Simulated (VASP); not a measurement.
Wanted: the native input for a VASP 6.6.1 run.

```yaml
Task: relaxation of cell and atoms
Functional: PBE
Potentials_or_basis: VASP PAW PBE potentials, release 64 (B, N)
Cutoff: 600 eV
k_mesh: 12 × 12 × 6
Occupations: gaussian, width 0.02 eV
Spin: no spin polarisation
Dipole_correction: no
Further_INCAR_settings: ALGO = Normal; EDIFF = 1e-07; IBRION = 2; EDIFFG = -0.002; NSW = 100; ISIF = 3
```

The structure of BN lies in POSCAR:

```
BN
1.0
    2.5539396000      0.0000000000      0.0000000000
   -1.2769698000      2.2117765700      0.0000000000
    0.0000000000      0.0000000000      4.2268550000
B N
2 2
Direct
    0.6666666700      0.3333333300      0.9997240000
    0.3333333300      0.6666666700      0.4997240000
    0.6666666700      0.3333333300      0.6252760000
    0.3333333300      0.6666666700      0.1252760000
```

One way to write it, as run:

INCAR

```
PREC = Accurate
ENCUT = 600
EDIFF = 1E-7
ISMEAR = 0
SIGMA = 0.02
LREAL = F
LASPH = T
NELM = 120
ALGO = Normal
ISIF = 3
LWAVE = F
LCHARG = F
GGA = PE
IBRION = 2
NSW = 100
EDIFFG = -0.002
GGA_COMPAT = F
NELMIN = 4
```

KPOINTS

```
Automatic mesh
0
Gamma
  12 12 6
```

Potentials or basis: VASP PAW PBE potentials, release 64 (B, N).

The run is started by

```sh
$ cat potpaw_PBE.64/B/POTCAR potpaw_PBE.64/N/POTCAR > POTCAR
$ mpirun -np 1 vasp_std > vasp.out
```

Results of the run:

The relaxed volume is 5.97 Å³/atom. The relaxed cell is a = 2.554 Å, b = 2.554 Å, c = 4.224 Å, α = 90.00°, β = 90.00°, γ = 120.00°. The space group after relaxing (to 0.1 Å) is P6_3mc (No. 186). The energy gained by relaxing is 0.0 meV/atom. The ionic steps are 6 and the pressure after relaxing is 0.0 GPa. The band gap on the k mesh is 5.21 eV (least direct gap 8.24 eV).

It took 68 s on 1 thread of Intel Xeon 8481C (shared host), peak memory 0.15 GiB.
